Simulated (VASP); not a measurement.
# AcAs (Fm-3m) in VASP: further runs

AcAs is run at these levels: PBE; tasks: single point.

All numbers are computed with VASP 6.6.1; they aren't measurements. Logs are shortened: lines on timing, memory, paths and dates and some standing lists are left out, and cuts for length are marked.

## (1) The cell of the first run

Symmetry: Fm-3m, No. 225, cubic system. The conventional cell has a = 6.440 Å, b = 6.440 Å, c = 6.440 Å, α = 90.00°, β = 90.00°, γ = 90.00°. Within 4.2 Å of Ac (site symmetry m-3m) lie 6 As at 3.22 Å. Within 4.2 Å of As (site symmetry m-3m) lie 6 Ac at 3.22 Å.

## (2) Single point, PBE (33.38 Å³/atom)

The input, INCAR:

```
PREC = Accurate
ENCUT = 500
EDIFF = 1E-6
ISMEAR = 0
SIGMA = 0.05
LREAL = F
LASPH = T
NELM = 200
ALGO = Normal
ISIF = 2
LWAVE = F
LCHARG = F
GGA = PE
NBANDS = 15
GGA_COMPAT = F
LMAXMIX = 6
```

The input, KPOINTS:

```
Automatic mesh
0
Gamma
  6 6 6
```

The input, POSCAR:

```
AcAs
1.0
    0.0000000000      3.2197557400      3.2197557400
    3.2197557400      0.0000000000      3.2197557400
    3.2197557400      3.2197557400      0.0000000000
Ac As
1 1
Direct
    0.5000000000      0.5000000000      0.5000000000
    0.0000000000      0.0000000000      0.0000000000
```

Potentials or basis: VASP PAW PBE potentials, release 64 (Ac, As).

The run is started by

```bash
> cat potpaw_PBE.64/Ac/POTCAR potpaw_PBE.64/As/POTCAR > POTCAR
> mpirun -np 1 vasp_std > vasp.out
```

OUTCAR:

```text
PREC = Accurate
   ENCUT = 500
   EDIFF = 1E-6
   ISMEAR = 0
   LREAL = F
   LASPH = T
   NELM = 200
   ISIF = 2
   GGA = PE

 ion  position               nearest neighbor table
   1  0.500  0.500  0.500-   2 3.22   2 3.22   2 3.22   2 3.22   2 3.22   2 3.22
   2  0.000  0.000  0.000-   1 3.22   1 3.22   1 3.22   1 3.22   1 3.22   1 3.22

  LATTYP: Found a face centered cubic cell.
 ALAT       =     6.4395114800

  Lattice vectors:

 A1 = (   0.0000000000,   3.2197557400,   3.2197557400)
 A2 = (   3.2197557400,   0.0000000000,   3.2197557400)
 A3 = (   3.2197557400,   3.2197557400,   0.0000000000)

Analysis of symmetry for initial positions (statically):
=====================================================================
 Subroutine PRICEL returns:
 Original cell was already a primitive cell.

 Routine SETGRP: Setting up the symmetry group for a
 face centered cubic supercell.

 Subroutine GETGRP returns: Found 48 space group operations
 (whereof 48 operations were pure point group operations)
 out of a pool of 48 trial point group operations.

The static configuration has the point symmetry O_h .

Analysis of symmetry for dynamics (positions and initial velocities):
=====================================================================
 Subroutine PRICEL returns:
 Original cell was already a primitive cell.

 Routine SETGRP: Setting up the symmetry group for a
 face centered cubic supercell.

 Subroutine GETGRP returns: Found 48 space group operations
 (whereof 48 operations were pure point group operations)
 out of a pool of 48 trial point group operations.

The dynamic configuration has the point symmetry O_h .

 Subroutine INISYM returns: Found 48 space group operations
 (whereof 48 operations are pure point group operations),
 and found     1 'primitive' translations

----------------------------------------------------------------------------------------

                                     Primitive cell

  volume of cell :      66.7573

  direct lattice vectors                    reciprocal lattice vectors
     0.000000000  3.219755740  3.219755740    -0.155291283  0.155291283  0.155291283
     3.219755740  0.000000000  3.219755740     0.155291283 -0.155291283  0.155291283
     3.219755740  3.219755740  0.000000000     0.155291283  0.155291283 -0.155291283

  length of vectors
     4.553422235  4.553422235  4.553422235     0.268972392  0.268972392  0.268972392

  position of ions in fractional coordinates (direct lattice)
     0.500000000  0.500000000  0.500000000
     0.000000000  0.000000000  0.000000000

  ion indices of the primitive-cell ions
   primitive index   ion index
                 1           1
                 2           2

----------------------------------------------------------------------------------------

 KPOINTS: Automatic mesh

Automatic generation of k-mesh.
 Grid dimensions read from file:
 generate k-points for:    6    6    6

 Generating k-lattice:

  Cartesian coordinates                     Fractional coordinates (reciprocal lattice)
    -0.025881881  0.025881881  0.025881881     0.166666667  0.000000000  0.000000000
     0.025881881 -0.025881881  0.025881881     0.000000000  0.166666667  0.000000000
     0.025881881  0.025881881 -0.025881881     0.000000000  0.000000000  0.166666667

  Length of vectors
     0.044828732  0.044828732  0.044828732

  Shift w.r.t. Gamma in fractional coordinates (k-lattice)
     0.000000000  0.000000000  0.000000000

 Subroutine IBZKPT returns following result:
 ===========================================

 Found     16 irreducible k-points:

 Following reciprocal coordinates:
            Coordinates               Weight
  0.000000  0.000000  0.000000      1.000000
  0.166667  0.000000  0.000000      8.000000
  0.333333  0.000000  0.000000      8.000000
  0.500000  0.000000  0.000000      4.000000
  0.166667  0.166667  0.000000      6.000000
  0.333333  0.166667  0.000000     24.000000
[... 8 lines left out ...]
 -0.333333  0.333333  0.166667     24.000000
 -0.333333  0.500000  0.166667     12.000000
   k-points           NKPTS =     16   k-points in BZ     NKDIM =     16   number of bands    NBANDS=     15
   number of dos      NEDOS =    301   number of ions     NIONS =      2
   total plane-waves  NPLWV =  46656
   dimension x,y,z NGX =    36 NGY =   36 NGZ =   36
   dimension x,y,z NGXF=    72 NGYF=   72 NGZF=   72
   ions per type =               1   1
   NGX,Y,Z   is equivalent  to a cutoff of  13.14, 13.14, 13.14 a.u.
   NGXF,Y,Z  is equivalent  to a cutoff of  26.29, 26.29, 26.29 a.u.
 SYSTEM =  unknown system
   PREC   = accura    normal or accurate (medium, high low for compatibility)
   ISTART =      0    job   : 0-new  1-cont  2-samecut
   ICHARG =      2    charge: 1-file 2-atom 10-const
   ISPIN  =      1    spin polarized calculation?
   LNONCOLLINEAR =      F non collinear calculations
   LSORBIT =      F    spin-orbit coupling
   LASPH  =      T    aspherical Exc in radial PAW
   ENCUT  =  500.0 eV  36.75 Ry    6.06 a.u.   8.30  8.30  8.30*2*pi/ulx,y,z
   NELM   =    200;   NELMIN=  2; NELMDL= -5     # of ELM steps
   EDIFF  = 0.1E-05   stopping-criterion for ELM
   LREAL  =      F    real-space projection
   EDIFFG = 0.1E-04   stopping-criterion for IOM
   NSW    =      0    number of steps for IOM
   IBRION =     -1    ionic relax: 0-MD 1-quasi-New 2-CG
   NFREE  =      0    steps in history (QN), initial steepest desc. (CG)
   ISIF   =      2    stress and relaxation
   ISYM   =      2    0-nonsym 1-usesym 2-fastsym
   POTIM  = 0.5000    time-step for ionic-motion
   TEBEG  =    0.0;   TEEND  =   0.0 temperature during run
   PSTRESS=    0.0 pullay stress
   NELECT =      16.0000    total number of electrons
   NUPDOWN=      -1.0000    fix difference up-down
   EMIN   =  10.00;   EMAX   =-10.00  energy-range for DOS
   EFERMI =   0.00;   METHOD = LEGACY
   ISMEAR =     0;   SIGMA  =   0.05  broadening in eV -4-tet -1-fermi 0-gaus
   EFERMI_NEDOS =   21; number of points for ismear=-14 and -15
   IALGO  =     38    algorithm
   IMIX   =      4    mixing-type and parameters
     AMIX     =   0.40;   BMIX     =  1.00
     AMIX_MAG =   1.60;   BMIX_MAG =  1.00
  volume/ion in A,a.u.               =      33.38       225.25
  Fermi-wavevector in a.u.,A,eV,Ry     =   1.016909  1.921679 14.069826  1.034103
  Thomas-Fermi vector in A             =   2.150279
   LORBIT       =      0    0 simple, 1 ext, 2 COOP (PROOUT), +10 PAW based schemes
   GGA     = PE    functional components
   LHFCALC =     F    Hartree Fock is set to
   AEXX    =    0.0000 exact exchange contribution
   IVDW    =     0    specifies the selected vdW correction
   LEPSILON=     F    determine dielectric tensor
   LRPA    =     F    only Hartree local field effects (RPA)
 non-spin polarized calculation
 Gauss-broadening in eV      SIGMA  =   0.05
  energy-cutoff  :      500.00
  volume of cell :       66.76
 maximum number of plane-waves:      1711
 NGX is ok and might be reduce to    36
   NGX = 17   NGY = 17   NGZ = 17

 number of electron      16.0000000 magnetization

 Free energy of the ion-electron system (eV)
  ---------------------------------------------------
  ext. energy  EPLUGINS =         0.00000000
  ---------------------------------------------------
  free energy    TOTEN  =       -11.68869776 eV

  energy without entropy =      -11.68791641  energy(sigma->0) =      -11.68830708

 E-fermi :   4.8121     XC(G=0):  -9.4217

 val. band max:        4.8094443502   @ k =   0.0000   0.0000   0.0000
 cond. band min:       4.8148052943   @ k =   0.5000   0.5000   0.0000
 fundamental gap:      0.0053609441
 Fermi energy:         4.8121247858

 k-point     1 :       0.0000    0.0000    0.0000
  band No.  band energies     occupation
      1     -29.8641      2.00000
      2      -9.4665      2.00000
      3      -9.4665      2.00000
      4      -9.4665      2.00000
      5      -4.9943      2.00000
      6       4.8094      1.06044
      7       4.8094      1.06044
      8       4.8094      1.06043
      9       6.6382      0.00000
     10       6.6382      0.00000
     11       6.6382      0.00000
     12       7.0234      0.00000
     13       7.6777      0.00000
     14       7.6777      0.00000
     15       8.9520      0.00000

 k-point     2 :       0.1667    0.0000    0.0000
  band No.  band energies     occupation
      1     -29.8597      2.00000
      2      -9.6547      2.00000
      3      -9.4761      2.00000
      4      -9.4761      2.00000
      5      -4.6601      2.00000
      6       3.5552      2.00000
      7       4.2114      2.00000
      8       4.2114      2.00000
      9       6.6442      0.00000
     10       7.0404      0.00000
     11       7.0404      0.00000
     12       8.5153      0.00000
     13       8.6187      0.00000
     14       8.6187      0.00000
     15       9.6816      0.00000

 k-point     3 :       0.3333    0.0000    0.0000
  band No.  band energies     occupation
      1     -29.8509      2.00000
      2      -9.9791      2.00000
      3      -9.4952      2.00000
      4      -9.4952      2.00000
      5      -4.0016      2.00000
      6       2.1400      2.00000
      7       3.4752      2.00000
      8       3.4752      2.00000
      9       7.1283      0.00000
     10       8.0624      0.00000
     11       8.0624      0.00000
     12      10.1373      0.00000
     13      10.1373      0.00000
     14      10.4412      0.00000
     15      10.6399      0.00000
[... 199 lines left out ...]
 k-point    15 :      -0.3333    0.3333    0.1667
  band No.  band energies     occupation
      1     -29.8421      2.00000
      2      -9.9195      2.00000
      3      -9.7106      2.00000
      4      -9.6009      2.00000
      5      -4.1066      2.00000
      6       2.5943      2.00000
      7       3.6566      2.00000
      8       3.6887      2.00000
      9       7.3963      0.00000
     10       7.5043      0.00000
     11       9.7065      0.00000
     12       9.7727      0.00000
     13       9.8805      0.00000
     14      10.3452      0.00000
     15      10.9580      0.00000

 k-point    16 :      -0.3333    0.5000    0.1667
  band No.  band energies     occupation
      1     -29.8407      2.00000
      2      -9.8412      2.00000
      3      -9.7093      2.00000
      4      -9.6917      2.00000
      5      -4.3392      2.00000
      6       3.3207      2.00000
      7       3.8157      2.00000
      8       3.9338      2.00000
      9       6.2989      0.00000
     10       8.4670      0.00000
     11       9.0975      0.00000
     12       9.8522      0.00000
     13      10.2339      0.00000
     14      10.4379      0.00000
     15      10.5163      0.00000

------------------------ aborting loop because EDIFF is reached ----------------------------------------

  FORCE on cell =-STRESS in cart. coord.  units (eV):
  Direction    XX          YY          ZZ          XY          YZ          ZX
  --------------------------------------------------------------------------------------
  -------------------------------------------------------------------------------------
  Total       -0.0117459     -0.0117459     -0.0117459      0.0000000      0.0000000     -0.0000000
  in kB       -0.2819029     -0.2819029     -0.2819029      0.0000000      0.0000000     -0.0000000
  external PRESSURE =      -0.2819029 kB  Pullay stress =       0.0000000 kB

 VOLUME and BASIS-vectors are now :
 -----------------------------------------------------------------------------
  energy-cutoff  :      500.00
  volume of cell :       66.76
      direct lattice vectors                 reciprocal lattice vectors
     0.000000000  3.219755740  3.219755740    -0.155291283  0.155291283  0.155291283
     3.219755740  0.000000000  3.219755740     0.155291283 -0.155291283  0.155291283
     3.219755740  3.219755740  0.000000000     0.155291283  0.155291283 -0.155291283

 POSITION                                       TOTAL-FORCE (eV/Angst)
 -----------------------------------------------------------------------------------
      3.21976      3.21976      3.21976         0.000000     -0.000000     -0.000000
      0.00000      0.00000      0.00000         0.000000      0.000000      0.000000
 -----------------------------------------------------------------------------------
    total drift:                                0.000000      0.000000      0.000000

  FREE ENERGIE OF THE ION-ELECTRON SYSTEM (eV)
  ---------------------------------------------------
  free  energy   TOTEN  =       -11.6886977573 eV

  energy  without entropy=      -11.6879164095  energy(sigma->0) =      -11.68830708
```

Wall time 43 s (1 thread of AMD EPYC 7R13, shared host); peak memory 0.19 GiB.

Results:

- Free energy: -11.6887 eV
- Pressure: 0.0 GPa
- Band gap on the k mesh: 0.01 eV (least direct gap 0.22 eV)

Caveat: spin-orbit coupling is left out, which moves the levels of the heavy elements. A k mesh can miss the band edges.

## (3) Single point, PBE (35.03 Å³/atom)

This run uses another cell than the first one, of 35.03 Å³/atom.

The input, INCAR:

```
PREC = Accurate
ENCUT = 500
EDIFF = 1E-6
ISMEAR = 0
SIGMA = 0.05
LREAL = False
LASPH = True
NELM = 200
ALGO = Normal
ISIF = 2
LWAVE = False
LCHARG = True
GGA = PE
LELF = True
LVHAR = True
NBANDS = 15
GGA_COMPAT = False
LMAXMIX = 6
```

The input, KPOINTS:

```
regular mesh
0
Gamma
  6 6 6
```

The input, POSCAR:

```
AcAs
1.0
    0.0000000000      3.2721124709      3.2721124709
    3.2721124709      0.0000000000      3.2721124709
    3.2721124709      3.2721124709      0.0000000000
Ac As
1 1
Direct
    0.5000000000      0.5000000000      0.5000000000
    0.0000000000      0.0000000000      0.0000000000
```

Potentials or basis: VASP PAW PBE potentials, release 64 (Ac, As).

The run is started by

```bash
> cat potpaw_PBE.64/Ac/POTCAR potpaw_PBE.64/As/POTCAR > POTCAR
> mpirun -np 1 vasp_std > vasp.out
```

Wall time 34 s (1 thread of AMD EPYC 7R13, shared host); peak memory 0.19 GiB.

Results (log left out):

```yaml
Free_energy: -11.6601 eV
Pressure: -2.6 GPa
Band_gap_on_the_k_mesh: 0.09 eV (least direct gap 0.34 eV)
```

Levels at points of the mesh, in eV from the valence-band top:
```csv
k point,band 5,band 6,band 7,band 8,band 9,band 10,band 11,band 12
"(0.00, 0.00, 0.00)",-9.69,0.00,0.00,0.00,1.81,1.81,1.81,1.94
"(0.50, 0.00, 0.00)",-8.54,-3.13,-1.53,-1.53,3.13,4.29,4.34,4.34
"(0.50, 0.50, 0.00)",-9.32,-1.01,-0.26,-0.26,0.09,3.82,3.96,5.11
```

Caveat: spin-orbit coupling is left out, which moves the levels of the heavy elements.

## (4) Single point, PBE

This run uses another cell than the first one, of 35.94 Å³/atom.

The input, INCAR:

```
PREC = Accurate ; ENCUT = 500
EDIFF = 1E-6 ; ISMEAR = 0
SIGMA = 0.05 ; LREAL = False
LASPH = True ; NELM = 200
ALGO = Normal ; ISIF = 2
LWAVE = False ; LCHARG = False
GGA = PE ; NBANDS = 15
GGA_COMPAT = False ; LMAXMIX = 6
```

KPOINTS is that of step 3.

The input, POSCAR:

```
AcAs
1.0
    0.0000000000      3.3002212126      3.3002212126
    3.3002212126      0.0000000000      3.3002212126
    3.3002212126      3.3002212126      0.0000000000
Ac As
1 1
Direct
    0.5000000000      0.5000000000      0.5000000000
    0.0000000000      0.0000000000      0.0000000000
```

The run is started by

```bash
> cat potpaw_PBE.64/Ac/POTCAR potpaw_PBE.64/As/POTCAR > POTCAR
> mpirun -np 1 vasp_std > vasp.out
```

Wall time 49 s (1 thread of AMD EPYC 7R13, shared host); peak memory 0.19 GiB.

The run converged. Its results:

| Quantity | Value |
| --- | --- |
| Free energy | -11.6234 eV |
| Pressure | -3.8 GPa |
| Band gap on the k mesh | 0.13 eV (least direct gap 0.40 eV) |

Levels at points of the mesh, in eV from the valence-band top:
| k point | band 6 | band 7 | band 8 | band 9 | band 10 | band 11 |
| --- | --- | --- | --- | --- | --- | --- |
| (0.00, 0.00, 0.00) | 0.00 | 0.00 | 0.00 | 1.79 | 1.80 | 1.80 |
| (0.50, 0.00, 0.00) | -3.06 | -1.48 | -1.48 | 3.09 | 4.18 | 4.23 |
| (0.50, 0.50, 0.00) | -1.04 | -0.28 | -0.28 | 0.13 | 3.66 | 3.87 |

Caveat: the cell stands under tension; spin-orbit coupling is left out, which moves the levels of the heavy elements.

## (5) Overview

```csv
cell,gap on the mesh (eV),pressure (GPa)
"a = 4.553 Å, angles 60.0°, 2 atoms",0.01,0.0
"a = 4.627 Å, angles 60.0°, 2 atoms",0.09,-2.6
"a = 4.667 Å, angles 60.0°, 2 atoms",0.13,-3.8
```

Alike in all rows: task single point; level PBE; potentials or basis VASP PAW PBE potentials, release 64 (Ac, As); no spin polarisation; k mesh 6 × 6 × 6; cutoff (eV) 500; smearing gaussian 0.05 eV.

Caveats: spin-orbit coupling is left out, which moves the levels of the heavy elements; the cell stands under tension (at least some runs).

Absolute energies hang on the potentials; compare differences alone.
